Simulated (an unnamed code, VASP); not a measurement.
**Two plane-wave programs on B2Te**

```
B Te
1.0
     0.00000    3.58938    3.58938
     3.58938    0.00000    3.58938
     3.58938    3.58938    0.00000
B Te
4 2
Direct
  0.62500 0.62500 0.62500
  0.12500 0.62500 0.62500
  0.62500 0.62500 0.12500
  0.62500 0.12500 0.62500
  0.00000 0.00000 0.00000
  0.25000 0.25000 0.25000
```

Alike in both runs: task single point; functional PBE; k mesh 4 × 4 × 4; occupations gaussian, width 0.1 eV; no spin polarisation.

|  | VASP | unnamed code |
| --- | --- | --- |
| version | VASP 6.6.1 | unnamed code |
| potentials or method | VASP PAW PBE potentials, release 64 (B, Te) | scalar-relativistic, plane waves, PAW |
| plane-wave cutoff (eV) | 500 | 420 |
| valence electrons in the cell | 24 | 44 |

The unnamed code gave:

| Property | Result |
| --- | --- |
| gap on the k mesh at the Fermi level (eV) | none |
| pressure (GPa) | -6.1 |

**Question.** What did VASP give for the same quantities?

**Answer.** gap on the k mesh at the Fermi level (eV): none; pressure (GPa): -6.2.

A gap of «none» marks a metal or a gap that the smearing closes. The functional is the same, so the differences come from potentials, cutoffs and numerics. VASP's potentials hold 24 valence electrons a cell and the unnamed code's 44, so a difference there can come from the potentials and not from the codes.

The k mesh is coarse, so the values compare programs but aren't converged. Neither program's run includes spin-orbit coupling.

How long it took:

|  | VASP | unnamed code |
| --- | --- | --- |
| wall time | not given | 2.5 s |
| run on | 1 core | 1 thread |
| processor | Intel Xeon 8259CL | Intel Xeon Platinum 8259CL (Skylake/Cascade Lake) |
| launch command | `mpirun -np 1 vasp_std > vasp.out` | `dft run input.yaml --threads 1 --pin off --max-ram 2560MiB --backend cpu --events-out ev --progress --plain --runs-dir out` |

Each run was timed once on a shared host, so it is rough. A run may also have computed things that aren't shown. The unnamed code was a development build. These times show the scale of the cost.
